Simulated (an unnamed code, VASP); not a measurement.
**ZnIn: VASP beside the unnamed code**

```
Zn In
1.0
     0.00000    2.68903    2.68903
     2.68903    0.00000    2.68903
     2.68903    2.68903    0.00000
Zn In
1 1
Direct
  0.00000 0.00000 0.00000
  0.50000 0.50000 0.50000
```

Alike in both runs: task relaxation of cell and atoms; functional PBE; k mesh 6 × 6 × 6; occupations gaussian, width 0.1 eV; no spin polarisation.

```csv
,VASP,unnamed code
version,VASP 6.6.1,unnamed code
potentials or method,"VASP PAW PBE potentials, release 64 (Zn, In_d), cutoff 600 eV","scalar-relativistic, plane waves, PAW"
valence electrons in the cell,25,25
```

```csv
,VASP,unnamed code,unnamed code less VASP
"gap on the k mesh at the Fermi level, each at its own relaxed structure (eV)",none,none,-
relaxed volume (Å³/atom),23.17,23.25,+0.081
relaxed length of the cell vector where the two differ most in proportion (Å),4.032,4.037,+0.0047
```

A gap of «none» marks a metal or a gap that the smearing closes.

Noted on VASP's run: the volume moved by over 15 %.

Time and hardware:

- unnamed code: 1.9 s of wall time on 1 thread of an AMD EPYC 9B45 (Zen 5), started by `dft run input.yaml --threads 1 --pin off --max-ram 2560MiB --backend cpu --events-out ev --progress --plain --runs-dir out`.

Each run was timed once on a shared host, so it is rough. The unnamed code's time covers its whole relaxation, of 5 steps. The unnamed code was a development build. These times show the scale of the cost.
